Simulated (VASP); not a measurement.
# Si8N (a cell with a defect): single point with LDA

System: Si8N (a cell with a defect).

```xyz
9
Lattice="4.6580 2.6893 1.8598 -4.6580 2.6893 1.8598 0.0000 -5.3786 1.8598" Properties=species:S:1:pos:R:3 pbc="T T T"
Si   -3.2529   -0.8235    2.3616
Si    3.2529    0.8235    3.2178
Si    0.0000    0.0000    3.9921
Si   -0.9133   -3.2289    3.2178
Si   -2.3396    2.4054    3.2178
Si    0.9133    3.2289    2.3616
Si    0.0000    0.0000    1.5873
Si    2.3396   -2.4054    2.3616
N    -1.8815    5.3803   -0.6141
```

```json
{
  "Program": "VASP 6.6.1",
  "Task": "single point",
  "Functional": "LDA",
  "Potentials or basis": "VASP PAW LDA potentials, release 64 (Si, N)",
  "Cutoff": "520 eV",
  "k mesh": "6 × 6 × 6",
  "Occupations": "gaussian, width 0.15 eV",
  "Spin": "no spin polarisation"
}
```

| Property | Result |
| --- | --- |
| Pressure | 3.4 GPa |
| Largest force | 1.280 eV/Å |
| Band gap on the k mesh | zero (an odd number of electrons rules out a gap without spin polarisation) |

Forces in eV/Å, atoms in the order of the input:
```
Si  -0.244  0.948  0.824
Si   0.496 -0.405 -1.089
Si   0.043 -0.230  0.018
Si  -0.380  0.078  0.090
Si   0.344  0.217 -0.037
Si   0.741  0.265 -0.111
Si   0.165  0.148  0.208
Si  -0.496 -0.149 -0.155
N   -0.669 -0.873  0.251
```

Stress tensor (GPa, compression positive):
```
2.15 0.63 0.06
0.63 3.61 1.76
0.06 1.76 4.43
```

Levels at points of the mesh, in eV from the Fermi level:
```tsv
k point	band 16	band 17	band 18	band 19	band 20	band 21
(0.00, 0.00, 0.00)	-1.98	-1.06	-0.03	0.11	1.37	2.03
(0.50, 0.00, 0.00)	-1.91	-1.82	-0.66	0.43	0.89	1.38
(0.00, 0.50, 0.00)	-1.95	-1.31	-0.46	-0.38	0.53	1.18
(0.00, 0.00, 0.50)	-1.33	-1.21	-1.03	-0.50	0.42	0.82
(0.50, 0.50, 0.00)	-2.08	-1.49	-1.03	0.23	0.51	1.40
(0.50, 0.00, 0.50)	-1.63	-1.25	-0.72	-0.04	0.38	0.76
(0.00, 0.50, 0.50)	-1.92	-1.80	-1.61	0.49	0.63	0.74
(0.50, 0.50, 0.50)	-1.29	-0.71	-0.64	0.23	1.01	2.12
```

It took 3.9 min on 1 thread of AMD EPYC 9R45 96-Core Processor (Zen 5), on a shared host, peak memory 0.4 GiB.

Caveat: an odd number of electrons without spin polarisation forces a metal; a magnetic or distorted state may lie lower.
